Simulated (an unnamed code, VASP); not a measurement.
## Two plane-wave programs on SiO2

The input INCAR:

```
SYSTEM = SiO2
PREC = Accurate
ENCUT = 910
EDIFF = 1E-6
ISMEAR = 0
SIGMA = 0.05
LREAL = .FALSE.
LASPH = .TRUE.
NELM = 120
ALGO = Normal
ISIF = 2
LWAVE = .FALSE.
LCHARG = .FALSE.
GGA = CA
NBANDS = 25
GGA_COMPAT = .FALSE.
```

The input KPOINTS:

```
regular mesh
0
G
  6 6 8
  0 0 0
```

The input POSCAR:

```
SiO2
1.0
    4.1801000000      0.0000000000      0.0000000000
    0.0000000000      4.1801000000      0.0000000000
    0.0000000000      0.0000000000      2.3420000000
Si O
2 4
Direct
    0.5000000000      0.5000000000      0.5000000000
    0.0000000000      0.0000000000      0.0000000000
    0.6944252994      0.6944252994      0.0000000000
    0.1944252994      0.8055747006      0.5000000000
    0.3055747006      0.3055747006      0.0000000000
    0.8055747006      0.1944252994      0.5000000000
```

Input for the unnamed code:

```yaml
crystal:
  lattice:
    - [4.1801, 0.0, 0.0]
    - [0.0, 4.1801, 0.0]
    - [0.0, 0.0, 2.342]
  atoms:
    - { symbol: Si, position: [0.5, 0.5, 0.5] }
    - { symbol: Si, position: [0.0, 0.0, 0.0] }
    - { symbol: O, position: [0.6944252994, 0.6944252994, 0.0] }
    - { symbol: O, position: [0.1944252994, 0.8055747006, 0.5] }
    - { symbol: O, position: [0.3055747006, 0.3055747006, 0.0] }
    - { symbol: O, position: [0.8055747006, 0.1944252994, 0.5] }
basis:
  ecutwfc: 520.0
kpoints:
  mp_grid: { grid: [6, 6, 8] }
hamiltonian:
  xc: lda
  pseudopotentials: { kind: paw, paw: { folder: soft_1 } }
scf:
  occupations: { method: gaussian, width: 0.05 }
output:
  forces: true
  stress: true
  eigenvalues: true
  write_density: true
  write_potential: true
  elf: true
  volumetric_format: npy
```

Alike in both runs: task single point; functional LDA; k mesh 6 × 6 × 8; occupations gaussian, width 0.05 eV; no spin polarisation.

|  | VASP | unnamed code |
| --- | --- | --- |
| version | VASP 6.6.1 | unnamed code |
| potentials or method | VASP PAW LDA potentials, release 64 (Si, O_h), cutoff 910 eV | scalar-relativistic, plane waves, PAW |
| valence electrons in the cell | 32 | 32 |

```csv
,VASP,unnamed code,unnamed code less VASP
gap on the k mesh at the Fermi level (eV),7.96,7.96,-0.009
least direct gap on the mesh (eV),7.96,7.96,-0.009
rms of the force components (eV/Å),0.360,0.337,-0.0230
```

LDA's correlation is that of Perdew and Zunger in VASP and of Perdew and Wang (1992) in the unnamed code. Atom by atom the forces differ by 0.023 eV/Å (rms over components).

Noted on VASP's run: the cutoff is short for stress, so the pressure is rough.

Cost of the runs:

- unnamed code: 4.5 s of wall time on 2 threads of an Arm Neoverse N1, started by `dft run input.yaml --threads 2 --pin off --max-ram 4096MiB --backend cpu --events-out ev --progress --plain --runs-dir out`.

Each run was timed once on a shared host, so it is rough. A run may also have computed things that aren't shown. The unnamed code was a development build. These times show the scale of the cost.
